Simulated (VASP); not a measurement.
Runs of VASP 6.6.1 on Zn. The structure is that of space group Im-3m (No. 229), or close to it. The cells are those of the table. 

| task | cell | gap on the mesh (eV) | pressure (GPa) |
| --- | --- | --- | --- |
| single point | a = 2.740 Å, angles 109.5°, 1 atom | none | -1.6 |
| single point | a = 2.686 Å, angles 109.5°, 1 atom | none | 2.5 |
| single point | a = 2.766 Å, angles 109.5°, 1 atom | none | (a) |
| electric field gradients | a = 2.658 Å, angles 109.5°, 1 atom | none | 4.9 |
| single point | a = 2.658 Å, angles 109.5°, 1 atom | none | (b) |

Alike in all rows: level PBE; potentials or basis VASP PAW PBE potentials, release 64 (Zn); no spin polarisation; k mesh 17 × 17 × 17; cutoff (eV) 520; smearing fermi-dirac 0.05 eV.

**Question.** Fill in the values left out.

**Answer.** (a) -3.0; (b) 5.0.

A gap of «none» marks levels without a gap at the run's occupations.

Time and hardware: 5 timed runs behind this took 15 to 29 s of wall time each (median 26 s), on one MPI rank of Intel Xeon Platinum 8259CL (Skylake/Cascade Lake). Launch command: `mpirun -np 1 vasp_std > vasp.out`. The hosts were shared with other jobs, which can slow a run.
